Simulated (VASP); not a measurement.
The system is CoW3.

```
W Co
1.0
     0.00000    3.07208    3.07208
     3.07208    0.00000    3.07208
     3.07208    3.07208    0.00000
W Co
3 1
Direct
  0.25000 0.25000 0.25000
  0.75000 0.75000 0.75000
  0.50000 0.50000 0.50000
  0.00000 0.00000 0.00000
```

Base run:

- Program: VASP 6.6.1
- Functional: PBEsol
- Potentials or basis: VASP PAW PBE potentials, release 64 (W_sv, Co)
- Cutoff: 520 eV
- k mesh: 12 × 12 × 12
- Occupations: gaussian, width 0.1 eV
- Spin: no spin polarisation

Its results: band gap on the k mesh zero (an odd number of electrons rules out a gap without spin polarisation); pressure -0.9 GPa.

The run is repeated on the same cell with these changes: functional from PBEsol to r2SCAN; further incar settings from ALGO = Fast; EDIFF = 1e-06; NBANDS = 34 to ALGO = Normal; EDIFF = 1e-06; NBANDS = 34. What comes out?

Band gap on the k mesh zero (an odd number of electrons rules out a gap without spin polarisation); pressure 3.3 GPa.

Caveats: the PAW data sets were made with another functional, which shifts forces and pressure a little; spin-orbit coupling is left out, which moves the levels of the heavy elements; the run has no spin polarisation; the cell stands under pressure (at least some runs).

Wall time of the runs with 4 atoms in the input: PBEsol single point, 97 s; r2SCAN single point, 4.4 min. They ran on one MPI rank of Intel Xeon Platinum 8488C (Sapphire Rapids). Launch command: `mpirun -np 1 vasp_std > vasp.out`. Each time covers all that its run computed. The hosts were shared with other jobs.
